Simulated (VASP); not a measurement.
Here is a VASP 6.6.1 calculation.

Contents of INCAR:

```
SYSTEM = Sc2AlP3
ALGO = Normal
EDIFF = 1E-6
EDIFFG = -0.01
ENCUT = 600
GGA = PE
IBRION = 2
ISIF = 3
ISMEAR = 0
LASPH = .True.
LCHARG = .False.
LREAL = .False.
LWAVE = .False.
NELM = 100
NSW = 100
PREC = Accurate
SIGMA = 0.1
```

File KPOINTS:

```
k-points
0
Gamma
  8 8 8
  0 0 0
```

File POSCAR:

```
Sc2AlP3
1.0
    5.0825271443      0.0000000000      0.0000000000
    0.0000000000      5.0825271443      0.0000000000
    0.0000000000      0.0000000000      5.1947933410
Sc Al P
2 1 3
Direct
    0.5000000000      0.0000000000      0.3616950416
    0.0000000000      0.5000000000      0.3616950416
    0.0000000000      0.0000000000      0.9198467644
    0.5000000000      0.0000000000      0.8680321289
    0.0000000000      0.5000000000      0.8680321289
    0.0000000000      0.0000000000      0.4086060545
```

Potentials or basis: VASP PAW PBE potentials, release 64 (Sc_sv, Al, P).

The run is started by

```sh
$ cat potpaw_PBE.64/Sc_sv/POTCAR potpaw_PBE.64/Al/POTCAR potpaw_PBE.64/P/POTCAR > POTCAR
$ mpirun -np 1 vasp_std > vasp.out
```

(1) Predict the band gap on the k mesh.

(2) Estimate the relaxed volume.

## Answers

(1) zero (bands 20 and 21 overlap by 1.01 eV).

(2) 22.48 Å³/atom.

Run time: the PBE cell relaxation behind this (6 atoms in its input) took 32 min of wall time on one MPI rank of virtual AMD Turin. The host was shared with other jobs.
